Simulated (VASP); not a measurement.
Input of a VASP 6.6.1 run:

POSCAR

```
HgTe
1.0
    4.6282796533      0.0000000000      0.0000000000
   -2.3141398266      4.0082077556      0.0000000000
    0.0000000000      0.0000000000     10.4483854706
Hg Te
3 3
Direct
    0.3089662148      0.3089662148      0.0000000000
    0.0000000000      0.6910337852      0.6666666667
    0.6910337852      0.0000000000      0.3333333333
    0.4889075504      0.4889075504      0.5000000000
    0.0000000000      0.5110924496      0.1666666667
    0.5110924496      0.0000000000      0.8333333333
```

The input INCAR.step1:

```
ALGO     = Normal         # electronic algorithm
EDIFF    = 1E-4           # SCF threshold, eV
ENCUT    = 520            # plane-wave cutoff, eV
GGA      = PE             # functional
ISMEAR   = 0              # smearing method
LASPH    = True           # aspherical terms in the spheres
LCHARG   = False          # write CHGCAR
LREAL    = False          # projectors in reciprocal space
LWAVE    = True           # write WAVECAR
NBANDS   = 36             # bands
NELM     = 100            # most SCF steps
PREC     = Accurate       # precision mode
SIGMA    = 0.02           # smearing width, eV
```

The input INCAR.step2:

```
ALGO     = Normal         # electronic algorithm
EDIFF    = 1E-6           # SCF threshold, eV
ENCUT    = 520            # plane-wave cutoff, eV
ISIF     = 2              # what is computed and relaxed
ISMEAR   = 0              # smearing method
ISTART   = 1            
LASPH    = True           # aspherical terms in the spheres
LCHARG   = True           # write CHGCAR
LELF     = True           # ELF
LMIXTAU  = True         
LREAL    = False          # projectors in reciprocal space
LVHAR    = True         
LWAVE    = False          # write WAVECAR
METAGGA  = R2SCAN         # meta-GGA
NBANDS   = 36             # bands
NELM     = 100            # most SCF steps
PREC     = Accurate       # precision mode
SIGMA    = 0.02           # smearing width, eV
```

The input KPOINTS:

```
k-points
0
Gamma
  6 6 4
```

Potentials or basis: VASP PAW PBE potentials, release 64 (Hg, Te).

Run with:

```bash
$ cat potpaw_PBE.64/Hg/POTCAR potpaw_PBE.64/Te/POTCAR > POTCAR
$ cp INCAR.step1 INCAR
$ mpirun -np 1 vasp_std > vasp.out
$ cp INCAR.step2 INCAR
$ mpirun -np 1 vasp_std > vasp.out
```

(1) Predict the band gap on the k mesh.

(2) What does it give for the pressure?

(3) Predict the largest force.

Results:

(1) 0.94 eV (least direct gap 1.11 eV).

(2) 0.7 GPa.

(3) 0.126 eV/Å.

Caveat: the cell differs from its parent crystal (biaxial strain in the a-b plane: -1.0 %); the PAW data sets were made with another functional, which shifts forces and pressure a little; spin-orbit coupling is left out, which moves the levels of the heavy elements.

Time and hardware: the r2SCAN single point behind this (6 atoms in its input) took 5.6 min of wall time on one MPI rank of Intel Xeon Platinum 8488C (Sapphire Rapids). The host was shared with other jobs.
